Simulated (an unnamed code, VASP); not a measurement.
Ge4Pd: VASP beside the unnamed code

```
Ge Pd
1.0
     4.08360    0.00000    0.00000
     0.00000    4.08360    0.00000
     0.00000    0.00000    5.87444
Ge Pd
4 1
Cartesian
  0.0000 2.0418 4.2312
  2.0418 0.0000 4.2312
  0.0000 2.0418 1.6432
  2.0418 0.0000 1.6432
  0.0000 0.0000 0.0000
```

Alike in both runs: functional PBE; k mesh 10 × 10 × 6; occupations gaussian, width 0.1 eV; no spin polarisation.

The unnamed code relaxed the structure, and its values are those at the end. VASP's run is a single point on that final structure, the one shown.

|  | VASP | unnamed code |
| --- | --- | --- |
| version | VASP 6.6.1 | unnamed code |
| potentials or method | VASP PAW PBE potentials, release 64 (Ge_d, Pd) | scalar-relativistic, plane waves, PAW |
| plane-wave cutoff (eV) | 520 | 420 |
| valence electrons in the cell | 66 | 74 |

|  | VASP | unnamed code | unnamed code less VASP |
| --- | --- | --- | --- |
| gap on the k mesh at the Fermi level (eV) | none | none | - |
| pressure (GPa) | 0.1 | 0.0 | -0.05 |

A gap of «none» marks a metal or a gap that the smearing closes. VASP's potentials hold 66 valence electrons a cell and the unnamed code's 74, so a difference there can come from the potentials and not from the codes.

Run times:

- unnamed code: 167 s of wall time on 1 thread of an Intel Xeon at 2.7 GHz, started by `dft run input.yaml --threads 1 --pin off --max-ram 2560MiB --backend cpu --events-out ev --progress --plain --runs-dir out`.

Each time is that of a single run on a host shared with other jobs, which can slow it. The unnamed code's time covers its whole relaxation, of 6 steps. The unnamed code was a development build.
